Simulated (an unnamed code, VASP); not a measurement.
This is a calculation of ZnCl3 for VASP 6.6.1.

The input INCAR:

```
SYSTEM = ZnCl3
ALGO = Normal
EDIFF = 1E-7
ENCUT = 520
GGA = PE
ISIF = 2
ISMEAR = -1
LASPH = .TRUE.
LCHARG = .FALSE.
LREAL = .FALSE.
LWAVE = .FALSE.
NBANDS = 43
NELM = 100
PREC = Accurate
SIGMA = 0.05
```

KPOINTS

```
k-points
0
G
  3 3 9
  0 0 0
```

The input POSCAR:

```
ZnCl3
1.0
    9.8057062174      0.0000000000      0.0000000000
   -4.9028531087      8.4919906863      0.0000000000
    0.0000000000      0.0000000000      2.9095550000
Zn Cl
2 6
Direct
    0.6637590000      0.3327340000      0.7538300000
    0.3332350000      0.6694520000      0.2591670000
    0.1593870000      0.4391270000      0.7505430000
    0.8365930000      0.5583760000      0.2679320000
    0.4481090000      0.2848730000      0.2391130000
    0.2800320000      0.8358880000      0.7304740000
    0.5539270000      0.7240120000      0.7540460000
    0.7225090000      0.1633210000      0.2585260000
```

Potentials or basis: VASP PAW PBE potentials, release 64 (Zn, Cl).

The run is started by

```sh
$ cat potpaw_PBE.64/Zn/POTCAR potpaw_PBE.64/Cl/POTCAR > POTCAR
$ mpirun -np 1 vasp_std > vasp.out
```

Question: Set up the same calculation for the unnamed code. Potentials there: unnamed-code PAW.

Answer: As run (the cutoff follows the program's own potentials):

input.yaml

```yaml
crystal:
  lattice:
    - [9.8057062174, 0.0, 0.0]
    - [-4.9028531087, 8.4919906863, 0.0]
    - [0.0, 0.0, 2.909555]
  atoms:
    - { symbol: Zn, position: [0.663759, 0.332734, 0.75383] }
    - { symbol: Zn, position: [0.333235, 0.669452, 0.259167] }
    - { symbol: Cl, position: [0.159387, 0.439127, 0.750543] }
    - { symbol: Cl, position: [0.836593, 0.558376, 0.267932] }
    - { symbol: Cl, position: [0.448109, 0.284873, 0.239113] }
    - { symbol: Cl, position: [0.280032, 0.835888, 0.730474] }
    - { symbol: Cl, position: [0.553927, 0.724012, 0.754046] }
    - { symbol: Cl, position: [0.722509, 0.163321, 0.258526] }
hamiltonian:
  xc: pbe
  pseudopotentials: { kind: paw }
kpoints:
  mp_grid: { grid: [3, 3, 9] }
scf:
  occupations: { method: fermi_dirac, width: 0.05 }
output:
  forces: true
  stress: true
  eigenvalues: true
```

Potentials or basis: unnamed-code PAW.

The run is started by

```sh
$ dft run input.yaml --threads 4 --pin off --max-ram 10240MiB --backend cpu --events-out ev --progress --plain --runs-dir out
```

Both were run:

|  | VASP | unnamed code | unnamed code less VASP |
| --- | --- | --- | --- |
| gap on the k mesh at the Fermi level (eV) | none | none | - |
| pressure (GPa) | 0.8 | 0.8 | -0.01 |
| traceless stress, the component that is largest in VASP (GPa) | 0.87 | 0.86 | -0.010 |
| rms of the force components (eV/Å) | 0.095 | 0.093 | -0.0027 |

Atom by atom the forces differ by 0.007 eV/Å (rms over components). A gap of «none» marks a metal or a gap that the smearing closes.

Cost of the runs:

- unnamed code: 12 s of wall time on 4 threads of an AMD EPYC 7R43 (Zen 3), started by `dft run input.yaml --threads 4 --pin off --max-ram 10240MiB --backend cpu --events-out ev --progress --plain --runs-dir out`.

Each time is that of a single run on a shared host, so it is rough. A run may also have computed things that aren't shown. The unnamed code was a development build. These times show the scale of the cost.
